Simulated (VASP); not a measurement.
Runs of VASP 6.6.1 on Te. The structure is that of space group Pm-3m (No. 221), or close to it. The cells are those of the table. This isn't the form of Te at room conditions, which is trigonal, of chains.

```csv
task,cell,cutoff (eV),gap on the mesh (eV),pressure (GPa)
single point,"a = 3.200 Å, 1 atom",500,none,0.0
electric field gradients,"a = 3.179 Å, 1 atom",400,none,1.0
single point,"a = 3.135 Å, 1 atom",500,none,3.6
electric field gradients,"a = 3.200 Å, 1 atom",400,none,0.0
single point,"a = 3.263 Å, 1 atom",500,none,-2.6
single point,"a = 3.179 Å, 1 atom",500,none,(a)
electric field gradients,"a = 3.135 Å, 1 atom",400,none,3.6
single point,"a = 3.221 Å, 1 atom",500,none,-1.0
```

Alike in all rows: level PBE; potentials or basis VASP PAW PBE potentials, release 64 (Te); no spin polarisation; k mesh 11 × 11 × 11; smearing fermi-dirac 0.03 eV.

Problem. Estimate the missing entries.

Solution. (a) 1.1.

Caveats: spin-orbit coupling is left out, which moves the levels of the heavy elements; the cell stands under pressure (at least some runs).

A k mesh can miss the band edges, and the runs leave out spin-orbit coupling on Te.

A gap of «none» marks levels without a gap at the run's occupations.

Cost: 8 timed runs behind this took 12 to 17 s of wall time each (median 14 s), on one MPI rank of Intel Xeon 8259CL. Launch command: `mpirun -np 1 vasp_std > vasp.out`. The hosts were shared with other jobs.
